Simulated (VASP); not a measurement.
# TiMo17S35 (a cell with a defect) in VASP: single point with PBE

Aim: the single point of TiMo17S35 (a cell with a defect) with PBE.

All numbers are computed with VASP 6.6.1; they aren't measurements. Logs are shortened: lines on timing, memory, paths and dates and some standing lists are left out, and cuts for length are marked.

## (1) The cell of the first run

The cell holds a defect, 53 atoms: a = 9.367 Å, b = 9.367 Å, c = 12.083 Å, α = 90.00°, β = 90.00°, γ = 120.00°.

## (2) Single point, PBE

Input file INCAR:

```
SYSTEM = TiMo17S35
  PREC = Accurate
  ENCUT = 400
  EDIFF = 1E-6
  ISMEAR = -1
  SIGMA = 0.01
  LREAL = Auto
  LASPH = .TRUE.
  NELM = 120
  ALGO = Normal
  ISIF = 2
  LWAVE = .FALSE.
  LCHARG = .FALSE.
  GGA = PE
  NBANDS = 262
  GGA_COMPAT = .FALSE.
```

Input file KPOINTS:

```
regular mesh
0
G
  1 1 1
  0 0 0
```

Input file POSCAR:

```
TiMo17S35
1.0
    9.3669868000      0.0000000800      0.0000000000
   -4.6834934700      8.1120484800      0.0000000000
    0.0000000000      0.0000000000     12.0827026900
Mo S Ti
17 35 1
Direct
    0.2218300712      0.1108322990      0.2501961753
    0.0908286681      0.1801983798      0.7501089146
    0.2219499797      0.4441254254      0.2501950166
    0.0905666734      0.5771148933      0.7500693539
    0.2218397568      0.7773011956      0.2501970029
    0.1164116345      0.8913739863      0.7501673452
    0.5552906520      0.1107850819      0.2501971684
    0.4386105824      0.2229608180      0.7501834840
    0.5548304637      0.4439255959      0.2501936924
    0.5548394171      0.7771943143      0.2501925337
    0.4386546260      0.8820003952      0.7501780216
    0.8886555576      0.1108052955      0.2501932786
    0.7898845481      0.2280887425      0.7501511237
    0.8886599816      0.4441394720      0.2501950166
    0.7749333669      0.5475179234      0.7501748766
    0.8883187431      0.7773050105      0.2501950994
    0.7749713987      0.8936476349      0.7501771940
    0.2246303619      0.1081736610      0.6158288581
    0.1110639058      0.2223872300      0.3796493316
    0.2245661691      0.1081556630      0.8844647819
    0.1110677700      0.2223883395      0.1207406188
    0.1110803728      0.5549887926      0.3796504075
    0.2265281010      0.4466366283      0.7501453303
    0.1110827513      0.5549916279      0.1207400395
    0.2248084294      0.7830218221      0.6157681101
    0.1105489716      0.8884256559      0.3791094689
    0.2247371082      0.7829252990      0.8844963146
    0.1105512466      0.8884261489      0.1212813091
    0.5577325669      0.1120391425      0.6251314125
    0.4440663628      0.2217491635      0.3792069637
    0.5577686063      0.1120512233      0.8752168510
    0.4440650959      0.2217429998      0.1211861317
    0.5561401371      0.4407074199      0.6161379777
    0.4434455386      0.5548726657      0.3797177765
    0.5562350200      0.4406401126      0.8843140706
    0.4434428894      0.5548705701      0.1206700220
    0.5561797899      0.7816961364      0.6161867250
    0.4440834491      0.8885994681      0.3792087017
    0.5562596478      0.7818483791      0.8842644956
    0.4440782732      0.8886042758      0.1211839799
    0.8868518410      0.1100269471      0.6150722393
    0.7775000104      0.2218863635      0.3791177452
    0.8869499372      0.1101104032      0.8852229732
    0.7774970014      0.2218884592      0.1212700534
    0.8867927530      0.4429970972      0.6149660544
    0.7772033552      0.5550616406      0.3791420775
    0.8869359538      0.4430343258      0.8852946459
    0.7772081275      0.5550643526      0.1212476246
    0.8865909721      0.7764037585      0.6246902033
    0.7772062537      0.8884344017      0.3791477882
    0.8866329339      0.7764197841      0.8756708885
    0.7772121132      0.8884350181      0.1212402587
    0.4955929923      0.5808245565      0.7503175600
```

Potentials or basis: VASP PAW PBE potentials, release 64 (Mo_sv, S, Ti_sv).

On the command line:

```bash
cat potpaw_PBE.64/Mo_sv/POTCAR potpaw_PBE.64/S/POTCAR potpaw_PBE.64/Ti_sv/POTCAR > POTCAR
mpirun -np 1 vasp_gam > vasp.out
```

OUTCAR:

```text
SYSTEM = TiMo17S35
   PREC = Accurate
   ENCUT = 400
   EDIFF = 1E-6
   ISMEAR = -1
   LREAL = Auto
   LASPH = .TRUE.
   NELM = 120
   ISIF = 2
   GGA = PE

 ion  position               nearest neighbor table
   1  0.222  0.111  0.250-  32 2.38  30 2.38  26 2.38  28 2.38  19 2.39  21 2.39   9 3.12  12 3.12
                             3 3.12   7 3.12  16 3.12   5 3.12
   2  0.091  0.180  0.750-  23 2.16  41 2.34  43 2.34  18 2.35  20 2.35  17 2.83   6 2.83  13 3.07
                             8 3.08
   3  0.222  0.444  0.250-  34 2.38  36 2.38  24 2.38  22 2.38  21 2.38  19 2.38  10 3.12   9 3.12
                             5 3.12   1 3.12  14 3.12  12 3.12
   4  0.091  0.577  0.750-  23 2.16  45 2.34  47 2.34  25 2.35  27 2.35  15 2.83   6 2.83  13 3.07
                            11 3.08
   5  0.222  0.777  0.250-  40 2.38  38 2.38  26 2.38  28 2.38  22 2.39  24 2.39  10 3.12  14 3.12
                             3 3.12   7 3.12  16 3.12   1 3.12
   6  0.116  0.891  0.750-  20 2.39  27 2.39  18 2.39  25 2.39  51 2.40  49 2.40   4 2.83   2 2.83
                             8 3.06  11 3.06  17 3.21  15 3.21
   7  0.555  0.111  0.250-  42 2.38  44 2.38  32 2.38  40 2.38  38 2.38  30 2.38  12 3.12  14 3.12
                            10 3.12   9 3.12   5 3.12   1 3.12
   8  0.439  0.223  0.750-  20 2.38  18 2.38  33 2.40  35 2.40  29 2.40  31 2.40   6 3.06   2 3.08
                            15 3.10  53 3.12  11 3.19  13 3.27
   9  0.555  0.444  0.250-  32 2.38  30 2.38  46 2.38  48 2.38  34 2.39  36 2.39   3 3.12   1 3.12
                            10 3.12   7 3.12  16 3.12  14 3.13
  10  0.555  0.777  0.250-  38 2.38  40 2.38  50 2.38  52 2.38  36 2.39  34 2.39   3 3.12   5 3.12
                             9 3.12   7 3.12  16 3.12  12 3.13
  11  0.439  0.882  0.750-  27 2.38  25 2.38  37 2.40  39 2.40  29 2.40  31 2.40   6 3.06   4 3.08
                            17 3.10  53 3.12   8 3.19  13 3.27
[... 45 lines left out ...]
  51  0.887  0.776  0.876-  17 2.40  15 2.40   6 2.40
  52  0.777  0.888  0.121-  16 2.38  12 2.38  10 2.38
  53  0.496  0.581  0.750-  23 2.18  35 2.33  33 2.33  39 2.33  37 2.33  15 2.79  17 2.79   8 3.12
                            11 3.12

  LATTYP: Found a hexagonal cell.
 ALAT       =     9.3669868000
 C/A-ratio  =     1.2899241718

  Lattice vectors:

 A1 = (   9.3669868000,   0.0000000800,   0.0000000000)
 A2 = (  -4.6834934700,   8.1120484800,   0.0000000000)
 A3 = (   0.0000000000,   0.0000000000,  12.0827026900)

Analysis of symmetry for initial positions (statically):
=====================================================================
 Subroutine PRICEL returns:
 Original cell was already a primitive cell.

 Routine SETGRP: Setting up the symmetry group for a
 hexagonal supercell.

 Subroutine GETGRP returns: Found  1 space group operations
 (whereof  1 operations were pure point group operations)
 out of a pool of 24 trial point group operations.

The static configuration has the point symmetry C_1 .

Analysis of symmetry for dynamics (positions and initial velocities):
=====================================================================
 Subroutine PRICEL returns:
 Original cell was already a primitive cell.

 Routine SETGRP: Setting up the symmetry group for a
 hexagonal supercell.

 Subroutine GETGRP returns: Found  1 space group operations
 (whereof  1 operations were pure point group operations)
 out of a pool of 24 trial point group operations.

The dynamic configuration has the point symmetry C_1 .

 Subroutine INISYM returns: Found  1 space group operations
 (whereof  1 operations are pure point group operations),
 and found     1 'primitive' translations

----------------------------------------------------------------------------------------

                                     Primitive cell

  volume of cell :     918.1096

  direct lattice vectors                    reciprocal lattice vectors
     9.366986800  0.000000080  0.000000000     0.106757917  0.061636713  0.000000000
    -4.683493470  8.112048480  0.000000000    -0.000000001  0.123273424  0.000000000
     0.000000000  0.000000000 12.082702690     0.000000000  0.000000000  0.082762940

  length of vectors
     9.366986800  9.366986795 12.082702690     0.123273424  0.123273424  0.082762940

  position of ions in fractional coordinates (direct lattice)
     0.221830071  0.110832299  0.250196175
     0.090828668  0.180198380  0.750108915
     0.221949980  0.444125425  0.250195017
     0.090566673  0.577114893  0.750069354
     0.221839757  0.777301196  0.250197003
     0.116411634  0.891373986  0.750167345
[... 45 lines left out ...]
     0.777212113  0.888435018  0.121240259
     0.495592992  0.580824556  0.750317560

  ion indices of the primitive-cell ions
   primitive index   ion index
                 1           1
                 2           2
                 3           3
                 4           4
                 5           5
                 6           6
[... 45 lines left out ...]
                52          52
                53          53

----------------------------------------------------------------------------------------

 KPOINTS: regular mesh

Automatic generation of k-mesh.
 Grid dimensions read from file:
 generate k-points for:    1    1    1

 Generating k-lattice:

  Cartesian coordinates                     Fractional coordinates (reciprocal lattice)
     0.106757917  0.061636713  0.000000000     1.000000000  0.000000000  0.000000000
    -0.000000001  0.123273424  0.000000000     0.000000000  1.000000000  0.000000000
     0.000000000  0.000000000  0.082762940     0.000000000  0.000000000  1.000000000

  Length of vectors
     0.123273424  0.123273424  0.082762940

  Shift w.r.t. Gamma in fractional coordinates (k-lattice)
     0.000000000  0.000000000  0.000000000

 Subroutine IBZKPT returns following result:
 ===========================================

 Found      1 irreducible k-points:

 Following reciprocal coordinates:
            Coordinates               Weight
  0.000000  0.000000  0.000000      1.000000
   k-points           NKPTS =      1   k-points in BZ     NKDIM =      1   number of bands    NBANDS=    262
   number of dos      NEDOS =    301   number of ions     NIONS =     53
   total plane-waves  NPLWV = 327680
   dimension x,y,z NGX =    64 NGY =   64 NGZ =   80
   dimension x,y,z NGXF=   128 NGYF=  128 NGZF=  160
   ions per type =              17  35   1
   NGX,Y,Z   is equivalent  to a cutoff of  11.36, 11.36, 11.01 a.u.
   NGXF,Y,Z  is equivalent  to a cutoff of  22.72, 22.72, 22.01 a.u.
 SYSTEM =  TiMo17S35
   PREC   = accura    normal or accurate (medium, high low for compatibility)
   ISTART =      0    job   : 0-new  1-cont  2-samecut
   ICHARG =      2    charge: 1-file 2-atom 10-const
   ISPIN  =      1    spin polarized calculation?
   LNONCOLLINEAR =      F non collinear calculations
   LSORBIT =      F    spin-orbit coupling
   LASPH  =      T    aspherical Exc in radial PAW
   ENCUT  =  400.0 eV  29.40 Ry    5.42 a.u.  15.28 15.28 19.70*2*pi/ulx,y,z
   NELM   =    120;   NELMIN=  2; NELMDL= -5     # of ELM steps
   EDIFF  = 0.1E-05   stopping-criterion for ELM
   LREAL  =      T    real-space projection
   EDIFFG = 0.1E-04   stopping-criterion for IOM
   NSW    =      0    number of steps for IOM
[... 5 lines left out ...]
   TEBEG  =    0.0;   TEEND  =   0.0 temperature during run
   PSTRESS=    0.0 pullay stress
   NELECT =     460.0000    total number of electrons
   NUPDOWN=      -1.0000    fix difference up-down
   EMIN   =  10.00;   EMAX   =-10.00  energy-range for DOS
   EFERMI =   0.00;   METHOD = LEGACY
   ISMEAR =    -1;   SIGMA  =   0.01  broadening in eV -4-tet -1-fermi 0-gaus
   EFERMI_NEDOS =   21; number of points for ismear=-14 and -15
   IALGO  =     38    algorithm
   IMIX   =      4    mixing-type and parameters
     AMIX     =   0.40;   BMIX     =  1.00
     AMIX_MAG =   1.60;   BMIX_MAG =  1.00
  volume/ion in A,a.u.               =      17.32       116.90
  Fermi-wavevector in a.u.,A,eV,Ry     =   1.300257  2.457130 23.002945  1.690669
  Thomas-Fermi vector in A             =   2.431468
   LORBIT       =      0    0 simple, 1 ext, 2 COOP (PROOUT), +10 PAW based schemes
   GGA     = PE    functional components
   LHFCALC =     F    Hartree Fock is set to
   AEXX    =    0.0000 exact exchange contribution
   IVDW    =     0    specifies the selected vdW correction
   LEPSILON=     F    determine dielectric tensor
   LRPA    =     F    only Hartree local field effects (RPA)
 non-spin polarized calculation
  energy-cutoff  :      400.00
  volume of cell :      918.11
 maximum number of plane-waves:      8324
 NGX is ok and might be reduce to    64
   NGX = 31   NGY = 31   NGZ = 39

 number of electron     460.0000031 magnetization

 Free energy of the ion-electron system (eV)
  ---------------------------------------------------
  ext. energy  EPLUGINS =         0.00000000
  ---------------------------------------------------
  free energy    TOTEN  =      -378.99474800 eV

  energy without entropy =     -378.96879166  energy(sigma->0) =     -378.98176983

 E-fermi :   7.8017     XC(G=0): -10.9366

 val. band max:        7.7955725164   @ k =   0.0000   0.0000   0.0000
 cond. band min:       7.8077442814   @ k =   0.0000   0.0000   0.0000
 fundamental gap:      0.0121717650
 Fermi energy:         7.8016583989

 k-point     1 :       0.0000    0.0000    0.0000
  band No.  band energies     occupation
      1     -53.6353      2.00000
      2     -53.6060      2.00000
      3     -53.5977      2.00000
      4     -53.5975      2.00000
      5     -53.5971      2.00000
      6     -53.5966      2.00000
[... 234 lines left out ...]
    241       9.3268      0.00000
    242       9.3563      0.00000
 [bands above 242 left out]

------------------------ aborting loop because EDIFF is reached ----------------------------------------

  FORCE on cell =-STRESS in cart. coord.  units (eV):
  Direction    XX          YY          ZZ          XY          YZ          ZX
  --------------------------------------------------------------------------------------
  -------------------------------------------------------------------------------------
  Total       60.9175425     64.4713643     30.5269475     -3.1667696      0.0028350      0.0041387
  in kB      106.3061575    112.5078709     53.2720519     -5.5262752      0.0049473      0.0072224
  external PRESSURE =      90.6953601 kB  Pullay stress =       0.0000000 kB

 VOLUME and BASIS-vectors are now :
 -----------------------------------------------------------------------------
  energy-cutoff  :      400.00
  volume of cell :      918.11
      direct lattice vectors                 reciprocal lattice vectors
     9.366986800  0.000000080  0.000000000     0.106757917  0.061636713  0.000000000
    -4.683493470  8.112048480  0.000000000    -0.000000001  0.123273424  0.000000000
     0.000000000  0.000000000 12.082702690     0.000000000  0.000000000  0.082762940

 POSITION                                       TOTAL-FORCE (eV/Angst)
 -----------------------------------------------------------------------------------
      1.55880      0.89908      3.02305        -0.000998      0.000139     -0.000289
      0.00683      1.46178      9.06334        -0.012874     -0.000644     -0.000303
     -0.00106      3.60277      3.02303         0.000788     -0.000300      0.000049
     -1.85458      4.68158      9.06287         0.009737     -0.005795     -0.000854
     -1.56252      6.30551      3.02306        -0.000630     -0.000595      0.000119
     -3.08432      7.23087      9.06405        -0.013083     -0.005383      0.000598
[... 45 lines left out ...]
      3.11916      7.20703      1.46491         0.002053     -0.000385      0.013410
      1.92192      4.71168      9.06586         0.002737      0.008091      0.002394
 -----------------------------------------------------------------------------------
    total drift:                               -0.001562     -0.001638      0.001608

  FREE ENERGIE OF THE ION-ELECTRON SYSTEM (eV)
  ---------------------------------------------------
  free  energy   TOTEN  =      -378.9947479960 eV

  energy  without entropy=     -378.9687916636  energy(sigma->0) =     -378.98176983
```

Wall time 10 min (1 thread of Intel Xeon 8259CL, shared host); peak memory 0.71 GiB.

What came out:

```yaml
Free_energy: -378.9947 eV
Pressure: 9.1 GPa
Largest_force: 0.017 eV/Å
```

Forces in eV/Å, atoms in the order of the input:
```
Mo  -0.001  0.000  0.000
Mo  -0.013 -0.001  0.000
Mo   0.001  0.000  0.000
Mo   0.010 -0.006 -0.001
Mo  -0.001 -0.001  0.000
Mo  -0.013 -0.005  0.001
Mo  -0.001  0.000  0.000
Mo   0.001 -0.005  0.000
Mo  -0.001  0.002  0.000
Mo   0.001 -0.002  0.000
Mo  -0.001  0.004  0.000
Mo   0.002 -0.001  0.000
Mo  -0.003 -0.002  0.000
Mo   0.000  0.001  0.000
Mo  -0.006  0.013 -0.001
Mo   0.000  0.001  0.000
Mo   0.011 -0.014 -0.001
S    0.005  0.003  0.002
S    0.002  0.001 -0.011
S    0.005  0.002 -0.002
S    0.002  0.000  0.010
S    0.001  0.000 -0.010
S    0.002 -0.001 -0.001
S    0.001  0.000  0.010
S   -0.002 -0.005  0.007
S    0.000  0.000 -0.013
S   -0.002 -0.005 -0.006
S    0.000  0.000  0.013
S    0.001  0.000  0.008
S   -0.001 -0.001 -0.012
S    0.001  0.000 -0.008
S   -0.001 -0.001  0.011
S    0.005 -0.005  0.002
S   -0.001 -0.002 -0.010
S    0.005 -0.005 -0.001
S   -0.001 -0.002  0.010
S   -0.002  0.003  0.003
S   -0.002  0.000 -0.013
S   -0.002  0.004 -0.002
S   -0.002  0.000  0.012
S    0.001  0.004  0.002
S   -0.001  0.000 -0.013
S    0.001  0.004 -0.001
S    0.000  0.000  0.013
S   -0.002  0.003  0.007
S    0.000  0.002 -0.013
S   -0.001  0.003 -0.006
S    0.000  0.002  0.012
S   -0.002  0.001  0.010
S    0.002 -0.001 -0.013
S   -0.001  0.001 -0.010
S    0.002  0.000  0.013
Ti   0.003  0.008  0.002
```

Caveat: the k points lie up to 0.77 Å⁻¹ apart.
